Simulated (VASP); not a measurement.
# B2Br in VASP: further runs

B2Br is run at these levels: PBE, LDA; tasks: single point.

Program: VASP 6.6.1. These are calculated values, not measurements. Logs are shortened: lines on timing, memory, paths and dates and some standing lists are left out, and cuts for length are marked.

### 1 The cell of the first run

The typed cell holds 3 atoms: a = 3.530 Å, b = 3.530 Å, c = 3.804 Å, α = 90.00°, β = 90.00°, γ = 120.00°.

### 2 Single point, PBE

Contents of INCAR:

```
  ALGO = Normal
  EDIFF = 1E-6
  ENCUT = 500
  GGA = PE
  GGA_COMPAT = False
  ISIF = 2
  ISMEAR = 0
  LASPH = True
  LCHARG = False
  LREAL = False
  LWAVE = False
  NBANDS = 14
  NELM = 120
  PREC = Accurate
  SIGMA = 0.02
```

Contents of KPOINTS:

```
k-points
0
Gamma
  6 6 5
```

Contents of POSCAR:

```
B2Br
1.0
    3.5301210000      0.0000000000      0.0000000000
   -1.7650600000      3.0571740000      0.0000000000
    0.0000000000      0.0000000000      3.8044920000
B Br
2 1
Direct
    0.3333000000      0.6667000000      0.5000000000
    0.6666000000      0.3333000000      0.5000000000
    0.0000000000      0.0000000000      0.0000000000
```

Potentials or basis: VASP PAW PBE potentials, release 64 (B, Br).

Run with:

```
$ cat potpaw_PBE.64/B/POTCAR potpaw_PBE.64/Br/POTCAR > POTCAR
$ mpirun -np 1 vasp_std > vasp.out
```

OUTCAR:

```text
EDIFF = 1E-6
   ENCUT = 500
   GGA = PE
   ISIF = 2
   ISMEAR = 0
   LASPH = True
   LREAL = False
   NELM = 120
   PREC = Accurate

 ion  position               nearest neighbor table
   1  0.333  0.667  0.500-   2 2.04   2 2.04   2 2.04
   2  0.667  0.333  0.500-   1 2.04   1 2.04   1 2.04
   3  0.000  0.000  0.000-

  LATTYP: Found a hexagonal cell.
 ALAT       =     3.5301210000
 C/A-ratio  =     1.0777228316

  Lattice vectors:

 A1 = (   3.5301210000,   0.0000000000,   0.0000000000)
 A2 = (  -1.7650600000,   3.0571740000,   0.0000000000)
 A3 = (   0.0000000000,   0.0000000000,   3.8044920000)

Analysis of symmetry for initial positions (statically):
=====================================================================
 Subroutine PRICEL returns:
 Original cell was already a primitive cell.

 Routine SETGRP: Setting up the symmetry group for a
 hexagonal supercell.

 Subroutine GETGRP returns: Found  4 space group operations
 (whereof  4 operations were pure point group operations)
 out of a pool of 24 trial point group operations.

The static configuration has the point symmetry C_2v.

Analysis of symmetry for dynamics (positions and initial velocities):
=====================================================================
 Subroutine PRICEL returns:
 Original cell was already a primitive cell.

 Routine SETGRP: Setting up the symmetry group for a
 hexagonal supercell.

 Subroutine GETGRP returns: Found  4 space group operations
 (whereof  4 operations were pure point group operations)
 out of a pool of 24 trial point group operations.

The dynamic configuration has the point symmetry C_2v.

 Subroutine INISYM returns: Found  4 space group operations
 (whereof  4 operations are pure point group operations),
 and found     1 'primitive' translations

----------------------------------------------------------------------------------------

                                     Primitive cell

  volume of cell :      41.0588

  direct lattice vectors                    reciprocal lattice vectors
     3.530121000  0.000000000  0.000000000     0.283276409  0.163549689  0.000000000
    -1.765060000  3.057174000  0.000000000     0.000000000  0.327099472  0.000000000
     0.000000000  0.000000000  3.804492000     0.000000000  0.000000000  0.262847182

  length of vectors
     3.530121000  3.530120348  3.804492000     0.327099411  0.327099472  0.262847182

  position of ions in fractional coordinates (direct lattice)
     0.333300000  0.666700000  0.500000000
     0.666600000  0.333300000  0.500000000
     0.000000000  0.000000000  0.000000000

  ion indices of the primitive-cell ions
   primitive index   ion index
                 1           1
                 2           2
                 3           3

----------------------------------------------------------------------------------------

 KPOINTS: k-points

Automatic generation of k-mesh.
 Grid dimensions read from file:
 generate k-points for:    6    6    5

 Generating k-lattice:

  Cartesian coordinates                     Fractional coordinates (reciprocal lattice)
     0.047212735  0.027258282  0.000000000     0.166666667  0.000000000  0.000000000
     0.000000000  0.054516579  0.000000000     0.000000000  0.166666667  0.000000000
     0.000000000  0.000000000  0.052569436     0.000000000  0.000000000  0.200000000

  Length of vectors
     0.054516569  0.054516579  0.052569436

  Shift w.r.t. Gamma in fractional coordinates (k-lattice)
     0.000000000  0.000000000  0.000000000

 Subroutine IBZKPT returns following result:
 ===========================================

 Found     39 irreducible k-points:

 Following reciprocal coordinates:
            Coordinates               Weight
  0.000000  0.000000  0.000000      1.000000
  0.166667  0.000000  0.000000      4.000000
  0.000000  0.166667  0.000000      2.000000
  0.333333  0.000000  0.000000      4.000000
  0.000000  0.333333  0.000000      2.000000
  0.500000  0.000000  0.000000      2.000000
[... 16 lines left out ...]
  0.333333  0.166667  0.200000      8.000000
 -0.166667  0.500000  0.200000      8.000000
 [... further k-points ...]
   k-points           NKPTS =     39   k-points in BZ     NKDIM =     39   number of bands    NBANDS=     14
   number of dos      NEDOS =    301   number of ions     NIONS =      3
   total plane-waves  NPLWV =  21952
   dimension x,y,z NGX =    28 NGY =   28 NGZ =   28
   dimension x,y,z NGXF=    56 NGYF=   56 NGZF=   56
   ions per type =               2   1
   NGX,Y,Z   is equivalent  to a cutoff of  13.19, 13.19, 12.24 a.u.
   NGXF,Y,Z  is equivalent  to a cutoff of  26.37, 26.37, 24.47 a.u.
 SYSTEM =  unknown system
   PREC   = accura    normal or accurate (medium, high low for compatibility)
   ISTART =      0    job   : 0-new  1-cont  2-samecut
   ICHARG =      2    charge: 1-file 2-atom 10-const
   ISPIN  =      1    spin polarized calculation?
   LNONCOLLINEAR =      F non collinear calculations
   LSORBIT =      F    spin-orbit coupling
   LASPH  =      T    aspherical Exc in radial PAW
   ENCUT  =  500.0 eV  36.75 Ry    6.06 a.u.   6.44  6.44  6.94*2*pi/ulx,y,z
   NELM   =    120;   NELMIN=  2; NELMDL= -5     # of ELM steps
   EDIFF  = 0.1E-05   stopping-criterion for ELM
   LREAL  =      F    real-space projection
[... 7 lines left out ...]
   TEBEG  =    0.0;   TEEND  =   0.0 temperature during run
   PSTRESS=    0.0 pullay stress
   NELECT =      13.0000    total number of electrons
   NUPDOWN=      -1.0000    fix difference up-down
   EMIN   =  10.00;   EMAX   =-10.00  energy-range for DOS
   EFERMI =   0.00;   METHOD = LEGACY
   ISMEAR =     0;   SIGMA  =   0.02  broadening in eV -4-tet -1-fermi 0-gaus
   EFERMI_NEDOS =   21; number of points for ismear=-14 and -15
   IALGO  =     38    algorithm
   IMIX   =      4    mixing-type and parameters
     AMIX     =   0.40;   BMIX     =  1.00
     AMIX_MAG =   1.60;   BMIX_MAG =  1.00
  volume/ion in A,a.u.               =      13.69        92.36
  Fermi-wavevector in a.u.,A,eV,Ry     =   1.115802  2.108560 16.939446  1.245014
  Thomas-Fermi vector in A             =   2.252410
   LORBIT       =      0    0 simple, 1 ext, 2 COOP (PROOUT), +10 PAW based schemes
   GGA     = PE    functional components
   LHFCALC =     F    Hartree Fock is set to
   AEXX    =    0.0000 exact exchange contribution
   IVDW    =     0    specifies the selected vdW correction
   LEPSILON=     F    determine dielectric tensor
   LRPA    =     F    only Hartree local field effects (RPA)
 non-spin polarized calculation
 Gauss-broadening in eV      SIGMA  =   0.02
  energy-cutoff  :      500.00
  volume of cell :       41.06
 maximum number of plane-waves:      1058
 NGX is ok and might be reduce to    28

 number of electron      13.0000001 magnetization

 Free energy of the ion-electron system (eV)
  ---------------------------------------------------
  ext. energy  EPLUGINS =         0.00000000
  ---------------------------------------------------
  free energy    TOTEN  =       -10.71724389 eV

  energy without entropy =      -10.71611658  energy(sigma->0) =      -10.71668024

 E-fermi :   4.6691     XC(G=0): -10.5499

 val. band max:        4.6556963071   @ k =   0.0000   0.1667   0.2000
 cond. band min:       4.6802913037   @ k =   0.5000   0.3333   0.0000
 fundamental gap:      0.0245949967
 Fermi energy:         4.6691373177

 k-point     1 :       0.0000    0.0000    0.0000
  band No.  band energies     occupation
      1     -12.2110      2.00000
      2      -2.9324      2.00000
      3      -0.6096      2.00000
      4       2.2134      2.00000
      5       2.2139      2.00000
      6       4.1737      2.00000
      7       4.1752      2.00000
      8       8.1775      0.00000
      9       8.3671      0.00000
     10       9.8932      0.00000
     11      11.3186      0.00000
     12      11.5661      0.00000
     13      11.5687      0.00000
     14      16.5822      0.00000

 k-point     2 :       0.1667    0.0000    0.0000
  band No.  band energies     occupation
      1     -11.9911      2.00000
      2      -3.1131      2.00000
      3      -0.2642      2.00000
      4       1.0502      2.00000
      5       1.4366      2.00000
      6       3.7901      2.00000
      7       4.8811      0.00000
      8       7.6599      0.00000
      9       9.0176      0.00000
     10      10.4687      0.00000
     11      10.5464      0.00000
     12      11.9199      0.00000
     13      12.1714      0.00000
     14      16.2459      0.00000

 k-point     3 :       0.0000    0.1667    0.0000
  band No.  band energies     occupation
      1     -11.9911      2.00000
      2      -3.1130      2.00000
      3      -0.2642      2.00000
      4       1.0500      2.00000
      5       1.4364      2.00000
      6       3.7897      2.00000
      7       4.8819      0.00000
      8       7.6602      0.00000
      9       9.0171      0.00000
     10      10.4684      0.00000
     11      10.5472      0.00000
     12      11.9181      0.00000
     13      12.1727      0.00000
     14      16.2458      0.00000
[... 324 lines left out ...]
 k-point    23 :       0.3333    0.1667    0.2000
  band No.  band energies     occupation
      1     -11.0598      2.00000
      2      -3.7850      2.00000
      3      -1.6811      2.00000
      4      -0.4594      2.00000
      5       1.6915      2.00000
      6       3.1016      2.00000
      7       3.9434      2.00000
      8       7.1852      0.00000
      9       7.7361      0.00000
     10       9.7097      0.00000
     11      12.3919      0.00000
     12      15.6094      0.00000
     13      16.0032      0.00000
     14      16.8925      0.00000

 k-point    24 :      -0.1667    0.5000    0.2000
  band No.  band energies     occupation
      1     -11.0598      2.00000
      2      -3.7847      2.00000
      3      -1.6815      2.00000
      4      -0.4594      2.00000
      5       1.6916      2.00000
      6       3.1014      2.00000
      7       3.9436      2.00000
      8       7.1857      0.00000
      9       7.7357      0.00000
     10       9.7097      0.00000
     11      12.3920      0.00000
     12      15.6090      0.00000
     13      16.0029      0.00000
     14      16.8930      0.00000

 [... further k-points ...]

------------------------ aborting loop because EDIFF is reached ----------------------------------------

  FORCE on cell =-STRESS in cart. coord.  units (eV):
  Direction    XX          YY          ZZ          XY          YZ          ZX
  --------------------------------------------------------------------------------------
  -------------------------------------------------------------------------------------
  Total       -4.8512135     -4.8501046      4.0209273     -0.0000008      0.0000000      0.0000000
  in kB     -189.3017159   -189.2584445    156.9026857     -0.0000310      0.0000000      0.0000000
  external PRESSURE =     -73.8858249 kB  Pullay stress =       0.0000000 kB

 VOLUME and BASIS-vectors are now :
 -----------------------------------------------------------------------------
  energy-cutoff  :      500.00
  volume of cell :       41.06
      direct lattice vectors                 reciprocal lattice vectors
     3.530121000  0.000000000  0.000000000     0.283276409  0.163549689  0.000000000
    -1.765060000  3.057174000  0.000000000     0.000000000  0.327099472  0.000000000
     0.000000000  0.000000000  3.804492000     0.000000000  0.000000000  0.262847182

 POSITION                                       TOTAL-FORCE (eV/Angst)
 -----------------------------------------------------------------------------------
     -0.00018      2.03822      1.90225        -0.000150      0.003091      0.000000
      1.76488      1.01896      1.90225        -0.000150     -0.003091      0.000000
      0.00000      0.00000      0.00000         0.000301      0.000000      0.000000
 -----------------------------------------------------------------------------------
    total drift:                                0.000000      0.000000      0.000000

  FREE ENERGIE OF THE ION-ELECTRON SYSTEM (eV)
  ---------------------------------------------------
  free  energy   TOTEN  =       -10.7172438930 eV

  energy  without entropy=      -10.7161165782  energy(sigma->0) =      -10.71668024
```

Wall time 22 s (1 thread of Intel Xeon 6975P-C (Granite Rapids), shared host); peak memory 0.16 GiB.

What came out:

| Item | Value |
| --- | --- |
| Free energy | -10.7172 eV |
| Pressure | -7.4 GPa |
| Largest force | 0.003 eV/Å |
| Band gap on the k mesh | zero (an odd number of electrons rules out a gap without spin polarisation) |

Forces on the atoms (eV/Å):
```
B    0.000  0.003  0.000
B    0.000 -0.003  0.000
Br   0.000  0.000  0.000
```

Stress tensor (GPa, compression positive):
```
-18.93   0.00   0.00
  0.00 -18.93   0.00
  0.00   0.00  15.69
```

Caveat: the stress differs along the axes, from -19 to 16 GPa; an odd number of electrons without spin polarisation forces a metal; a magnetic or distorted state may lie lower.

### 3 Single point, LDA

Contents of INCAR:

```
PREC = Accurate ; ENCUT = 500
EDIFF = 1E-6 ; ISMEAR = 0
SIGMA = 0.02 ; LREAL = False
LASPH = True ; NELM = 120
ALGO = Normal ; ISIF = 2
LWAVE = False ; LCHARG = False
GGA = CA ; NBANDS = 14
GGA_COMPAT = False
```

Contents of KPOINTS:

```
Automatic mesh
0
Gamma
  6 6 5
```

POSCAR is that of step 2.

Potentials or basis: VASP PAW LDA potentials, release 64 (B, Br).

Run with:

```
$ cat potpaw_LDA.64/B/POTCAR potpaw_LDA.64/Br/POTCAR > POTCAR
$ mpirun -np 1 vasp_std > vasp.out
```

OUTCAR:

```text
PREC = Accurate
   ENCUT = 500
   EDIFF = 1E-6
   ISMEAR = 0
   LREAL = False
   LASPH = True
   NELM = 120
   ISIF = 2
   GGA = CA

 ion  position               nearest neighbor table
   1  0.333  0.667  0.500-   2 2.04   2 2.04   2 2.04
   2  0.667  0.333  0.500-   1 2.04   1 2.04   1 2.04
   3  0.000  0.000  0.000-

  LATTYP: Found a hexagonal cell.
 ALAT       =     3.5301210000
 C/A-ratio  =     1.0777228316

  Lattice vectors:

[... 599 lines left out ...]

  FORCE on cell =-STRESS in cart. coord.  units (eV):
  Direction    XX          YY          ZZ          XY          YZ          ZX
  --------------------------------------------------------------------------------------
  -------------------------------------------------------------------------------------
  Total       -6.1495302     -6.1496624      2.5172199     -0.0000010      0.0000000      0.0000000
  in kB     -239.9640026   -239.9691610     98.2257412     -0.0000392      0.0000000      0.0000000
  external PRESSURE =    -127.2358074 kB  Pullay stress =       0.0000000 kB

 VOLUME and BASIS-vectors are now :
 -----------------------------------------------------------------------------
  energy-cutoff  :      500.00
  volume of cell :       41.06
      direct lattice vectors                 reciprocal lattice vectors
     3.530121000  0.000000000  0.000000000     0.283276409  0.163549689  0.000000000
    -1.765060000  3.057174000  0.000000000     0.000000000  0.327099472  0.000000000
     0.000000000  0.000000000  3.804492000     0.000000000  0.000000000  0.262847182

 POSITION                                       TOTAL-FORCE (eV/Angst)
 -----------------------------------------------------------------------------------
     -0.00018      2.03822      1.90225        -0.000147      0.002650      0.000000
      1.76488      1.01896      1.90225        -0.000147     -0.002650      0.000000
      0.00000      0.00000      0.00000         0.000294      0.000000      0.000000
 -----------------------------------------------------------------------------------
    total drift:                               -0.000002      0.000000      0.000000

  FREE ENERGIE OF THE ION-ELECTRON SYSTEM (eV)
  ---------------------------------------------------
  free  energy   TOTEN  =       -12.7362552098 eV

  energy  without entropy=      -12.7353707693  energy(sigma->0) =      -12.73581299
```

stdout:

```text
POSCAR found type information on POSCAR B Br
 POSCAR found :  2 types and       3 ions
 scaLAPACK will be used
 LDA part: xc-table for (Slater(with rela. corr.)+CA(PZ))
 , standard interpolation
 POSCAR, INCAR and KPOINTS ok, starting setup
 FFT: planning ... GRIDC
 FFT: planning ... GRID_SOFT
 FFT: planning ... GRID
 WAVECAR not read
 entering main loop
```

It took 20 s on 1 thread of Intel Xeon 6975P-C (Granite Rapids), shared host; peak memory 0.14 GiB.

Results:

```
Free energy            : -12.7363 eV
Pressure               : -12.7 GPa
Band gap on the k mesh : zero (an odd number of electrons rules out a gap without spin polarisation)
```

Forces in eV/Å, atoms in the order of the input:
```
B    0.000  0.003  0.000
B    0.000 -0.003  0.000
Br   0.000  0.000  0.000
```

Stress tensor (GPa, compression positive):
```
-24.00   0.00   0.00
  0.00 -24.00   0.00
  0.00   0.00   9.82
```

Levels at points of the mesh, in eV from the Fermi level:
```
           k point  band 2  band 3  band 4  band 5  band 6  band 7  band 8  band 9  band 10  band 11
(0.00, 0.00, 0.00)   -7.49   -5.32   -2.48   -2.48   -0.50   -0.50    3.59    3.62     5.04     6.51
(0.50, 0.00, 0.00)   -9.04   -4.92   -4.48   -3.30   -1.46    0.12    0.86    2.54     3.94     9.88
(0.00, 0.50, 0.00)   -9.04   -4.92   -4.48   -3.30   -1.46    0.12    0.86    2.54     3.94     9.88
```

Caveat: the stress differs along the axes, from -24 to 10 GPa; an odd number of electrons without spin polarisation forces a metal; a magnetic or distorted state may lie lower.

### 4 Single point, PBE

Contents of INCAR:

```
SYSTEM = B2Br
PREC = Accurate
ENCUT = 500
EDIFF = 1E-6
ISMEAR = 0
SIGMA = 0.02
LREAL = .FALSE.
LASPH = .TRUE.
NELM = 120
ALGO = Normal
ISIF = 2
LWAVE = .FALSE.
LCHARG = .FALSE.
GGA = PE
NBANDS = 14
GGA_COMPAT = .FALSE.
```

Contents of KPOINTS:

```
Automatic mesh
0
G
  6 6 5
  0 0 0
```

POSCAR is that of step 3.

Potentials or basis: VASP PAW PBE potentials, release 64 (B, Br).

Run with:

```
$ cat potpaw_PBE.64/B/POTCAR potpaw_PBE.64/Br/POTCAR > POTCAR
$ mpirun -np 1 vasp_std > vasp.out
```

Wall time 22 s (1 thread of Intel Xeon 6975P-C (Granite Rapids), shared host); peak memory 0.16 GiB.

It converged, with:

```
Free energy            : -10.7172 eV
Pressure               : -7.4 GPa
Largest force          : 0.003 eV/Å
Band gap on the k mesh : zero (an odd number of electrons rules out a gap without spin polarisation)
```

Forces in eV/Å, atoms in the order of the input:
```
B    0.000  0.003  0.000
B    0.000 -0.003  0.000
Br   0.000  0.000  0.000
```

Stress tensor (GPa, compression positive):
```
-18.93   0.00   0.00
  0.00 -18.93   0.00
  0.00   0.00  15.69
```

Levels at points of the mesh, in eV from the Fermi level:
| k point | band 3 | band 4 | band 5 | band 6 | band 7 | band 8 | band 9 | band 10 |
| --- | --- | --- | --- | --- | --- | --- | --- | --- |
| (0.00, 0.00, 0.00) | -5.28 | -2.46 | -2.46 | -0.50 | -0.49 | 3.51 | 3.70 | 5.22 |
| (0.50, 0.00, 0.00) | -4.98 | -4.46 | -3.25 | -1.50 | 0.18 | 0.87 | 2.61 | 4.04 |
| (0.00, 0.50, 0.00) | -4.98 | -4.46 | -3.25 | -1.50 | 0.18 | 0.87 | 2.61 | 4.04 |

Caveat: the stress differs along the axes, from -19 to 16 GPa; an odd number of electrons without spin polarisation forces a metal; a magnetic or distorted state may lie lower.

The gap in the log of VASP goes by the Fermi energy; the results here count the filled bands.